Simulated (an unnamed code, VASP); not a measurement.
# One calculation of KH5, two programs

INCAR

```
  PREC = Accurate
  ENCUT = 600
  EDIFF = 1E-7
  ISMEAR = 0
  SIGMA = 0.1
  LREAL = F
  LASPH = T
  NELM = 80
  ALGO = Normal
  ISIF = 3
  LWAVE = F
  LCHARG = F
  GGA = PE
  IBRION = 2
  NSW = 90
  EDIFFG = -0.04
```

KPOINTS

```
regular mesh
0
Gamma
  6 6 4
```

POSCAR

```
KH5
1.0
    3.6331256000      0.0000000000      0.0000000000
   -1.8165628000      3.1463790600      0.0000000000
    0.0000000000      0.0000000000      6.0218562700
K H
1 5
Direct
    0.3333333300      0.6666666700      0.9906545000
    0.3333333300      0.6666666700      0.3057328000
    0.1304549900      0.8695450100      0.7047595500
    0.1304549900      0.2609099800      0.7047595500
    0.7390900200      0.8695450100      0.7047595500
    0.0000000000      0.0000000000      0.8978434700
```

Input for the unnamed code:

```yaml
crystal:
  lattice:
    - [3.6331256, 0.0, 0.0]
    - [-1.8165628, 3.14637906, 0.0]
    - [0.0, 0.0, 6.02185627]
  atoms:
    - { symbol: K, position: [0.33333333, 0.66666667, 0.9906545] }
    - { symbol: H, position: [0.33333333, 0.66666667, 0.3057328] }
    - { symbol: H, position: [0.13045499, 0.86954501, 0.70475955] }
    - { symbol: H, position: [0.13045499, 0.26090998, 0.70475955] }
    - { symbol: H, position: [0.73909002, 0.86954501, 0.70475955] }
    - { symbol: H, position: [0.0, 0.0, 0.89784347] }
basis:
  ecutwfc: 420
kpoints:
  mp_grid: { grid: [6, 6, 4] }
hamiltonian:
  xc: pbe
scf:
  occupations: { method: gaussian, width: 0.1 }
  lower_state_search: "off"
output:
  forces: true
  stress: true
  eigenvalues: true
relax:
  adjacent_minimum: "off"
  f_tol: 0.04
  max_steps: 70
  cell: { stress_tol: 0.4 }
```

Alike in both runs: task relaxation of cell and atoms; functional PBE; k mesh 6 × 6 × 4; occupations gaussian, width 0.1 eV; no spin polarisation.

|  | VASP | unnamed code |
| --- | --- | --- |
| version | VASP 6.6.1 | unnamed code |
| potentials or method | VASP PAW PBE potentials, release 64 (K_sv, H), cutoff 600 eV | scalar-relativistic, plane waves, PAW |
| valence electrons in the cell | 14 | 14 |

```tsv
	VASP	unnamed code	unnamed code less VASP
gap on the k mesh at the Fermi level, each at its own relaxed structure (eV)	1.01	1.04	+0.032
relaxed volume (Å³/atom)	13.63	13.29	-0.339
relaxed cell length with the largest relative difference (Å)	3.841	3.796	-0.0441
```

Noted on VASP's run: the volume moved by over 15 %.

Time and hardware:

- unnamed code: 60 s of wall time on 1 thread of an Arm Neoverse N1, started by `dft run input.yaml --threads 1 --pin off --max-ram 2560MiB --backend cpu --events-out ev --progress --plain --runs-dir out`.

Each time is that of a single run on a shared host, so it is rough. The unnamed code's time covers its whole relaxation, of 12 steps. The unnamed code was a development build. These times show the scale of the cost.
